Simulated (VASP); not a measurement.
Write the native input for VASP 6.6.1 that does the following.

```yaml
Task: single point
Functional: r2SCAN
Potentials_or_basis: VASP PAW PBE potentials, release 64 (C, O, H)
Cutoff: 580 eV
k_mesh: 1 × 1 × 1
Occupations: fermi-dirac, width 0.02 eV
Spin: no spin polarisation
Dipole_correction: no
Further_INCAR_settings: LREAL = Auto; ALGO = Normal; EDIFF = 1e-06; NBANDS = 74
```

H6C3O:

```
C O H
1.0
     7.59667    0.00000    0.00000
     0.00000    7.59667    0.00000
     0.00000    0.00000    7.59667
C O H
12 4 24
Direct
  0.03981 0.39078 0.61587
  0.03972 0.80350 0.85602
  0.50007 0.30399 0.49647
  0.29871 0.78971 0.32818
  0.78736 0.68817 0.28605
  0.83215 0.83667 0.28137
  0.49045 0.93652 0.92526
  0.54479 0.92567 0.77488
  0.47531 0.48070 0.95380
  0.39312 0.34639 0.93687
  0.97577 0.27013 0.14089
  0.85564 0.24721 0.04226
  0.03201 0.21309 0.53983
  0.04189 0.87873 0.68887
  0.39126 0.29518 0.33257
  0.22824 0.94046 0.25166
  0.91716 0.45738 0.54717
  0.07328 0.12758 0.63257
  0.03376 0.37516 0.75709
  0.14404 0.47521 0.56013
  0.16849 0.74525 0.87254
  0.92579 0.85531 0.63863
  0.00980 0.88233 0.97349
  0.95879 0.68970 0.85989
  0.41498 0.27254 0.60682
  0.46985 0.34398 0.24450
  0.59184 0.19620 0.49418
  0.56298 0.43222 0.50849
  0.25951 0.67360 0.24307
  0.24645 0.03710 0.33744
  0.43849 0.80643 0.35826
  0.23930 0.75236 0.45658
  0.82780 0.97772 0.27432
  0.76512 0.55064 0.27183
  0.60037 0.87894 0.65537
  0.43842 0.96322 0.05796
  0.31532 0.23213 0.93798
  0.55622 0.59533 0.98372
  0.75653 0.21321 0.94890
  0.07056 0.30390 0.24160
```

The input as run:

POSCAR

```
H6C3O
1.0
    7.5966740000      0.0000000000      0.0000000000
    0.0000000000      7.5966740000      0.0000000000
    0.0000000000      0.0000000000      7.5966740000
C O H
12 4 24
Direct
    0.0398068944      0.3907762792      0.6158747894
    1.0397181714      0.8034963722      0.8560193579
    0.5000741114      0.3039882980      0.4964672698
    0.2987096722      0.7897140248      0.3281830970
    0.7873577305      0.6881695858      0.2860462355
    0.8321536504      0.8366687843      0.2813731378
    0.4904514792      0.9365151117      0.9252601862
    0.5447910493      0.9256682596      0.7748785850
    0.4753132753      0.4806972104      0.9537989915
    0.3931194099      0.3463884326      0.9368705304
    0.9757691326      0.2701313759      1.1408940281
    0.8556376119      0.2472134516      1.0422587569
    0.0320140103      0.2130932563      0.5398283512
    1.0418901746      0.8787266638      0.6888672595
    0.3912633345      0.2951818125      0.3325665943
    0.2282446239      0.9404642084      0.2516627672
   -0.0828388845      0.4573843764      0.5471736710
    0.0732820705      0.1275821498      0.6325663047
    0.0337647765      0.3751641837      0.7570944864
    0.1440367192      0.4752079660      0.5601267081
    1.1684850502      0.7452471963      0.8725397457
    0.9257867325      0.8553085205      0.6386347499
    1.0097971823      0.8823335054      0.9734918202
    0.9587880170      0.6896965698      0.8598894727
    0.4149842418      0.2725403249      0.6068181944
    0.4698503582      0.3439794837      0.2445017385
    0.5918379543      0.1962042862      0.4941767937
    0.5629832213      0.4322154669      0.5084856873
    0.2595083059      0.6735974191      0.2430669001
    0.2464499595      1.0370986039      0.3374371468
    0.4384945306      0.8064318674      0.3582620499
    0.2393020946      0.7523555703      0.4565813934
    0.8277964804      0.9777173537      0.2743174184
    0.7651243162      0.5506357124      0.2718294875
    0.6003680032      0.8789372823      0.6553657561
    0.4384155487      0.9632241689      1.0579629980
    0.3153222055      0.2321279023      0.9379762775
    0.5562171024      0.5953263231      0.9837199806
    0.7565284492      0.2132117292      0.9489021116
    1.0705606164      0.3038961524      1.2415959932
```

INCAR.step1

```
SYSTEM = H6C3O
PREC     = Accurate       ! precision mode
ENCUT    = 580            ! plane-wave cutoff, eV
ISMEAR   = -1             ! smearing method
SIGMA    = 0.02           ! smearing width, eV
LREAL    = Auto         
LASPH    = .True.         ! aspherical terms in the spheres
NELM     = 120            ! most SCF steps
NBANDS   = 74             ! bands
GGA      = PE             ! functional
ALGO     = Normal         ! electronic algorithm
EDIFF    = 1E-5           ! SCF threshold, eV
LWAVE    = .True.         ! write WAVECAR
LCHARG   = .False.        ! write CHGCAR
GGA_COMPAT= .False.
```

INCAR.step2

```
SYSTEM = H6C3O
PREC     = Accurate       ! precision mode
ENCUT    = 580            ! plane-wave cutoff, eV
EDIFF    = 1E-6           ! SCF threshold, eV
ISMEAR   = -1             ! smearing method
SIGMA    = 0.02           ! smearing width, eV
LREAL    = Auto         
LASPH    = .True.         ! aspherical terms in the spheres
NELM     = 120            ! most SCF steps
ALGO     = Normal         ! electronic algorithm
ISIF     = 2              ! what is computed and relaxed
LWAVE    = .False.        ! write WAVECAR
LCHARG   = .False.        ! write CHGCAR
METAGGA  = R2SCAN         ! meta-GGA
LMIXTAU  = .True.       
NBANDS   = 74             ! bands
ISTART   = 1            
GGA_COMPAT= .False.
```

KPOINTS

```
Automatic mesh
0
Gamma
  1 1 1
  0 0 0
```

Potentials or basis: VASP PAW PBE potentials, release 64 (C, O, H).

The run is started by

```console
$ cat potpaw_PBE.64/C/POTCAR potpaw_PBE.64/O/POTCAR potpaw_PBE.64/H/POTCAR > POTCAR
$ cp INCAR.step1 INCAR
$ mpirun -np 1 vasp_gam > vasp.out
$ cp INCAR.step2 INCAR
$ mpirun -np 1 vasp_gam > vasp.out
```

It gave:

```
Pressure               : -0.3 GPa
Largest force          : 3.580 eV/Å
Band gap on the k mesh : 5.06 eV
```

Caveat: the k points lie up to 0.83 Å⁻¹ apart; the PAW data sets were made with another functional, which shifts forces and pressure a little.

Run time: 8 min on 1 thread of Intel Xeon 8481C, on a shared host, peak memory 0.53 GiB.
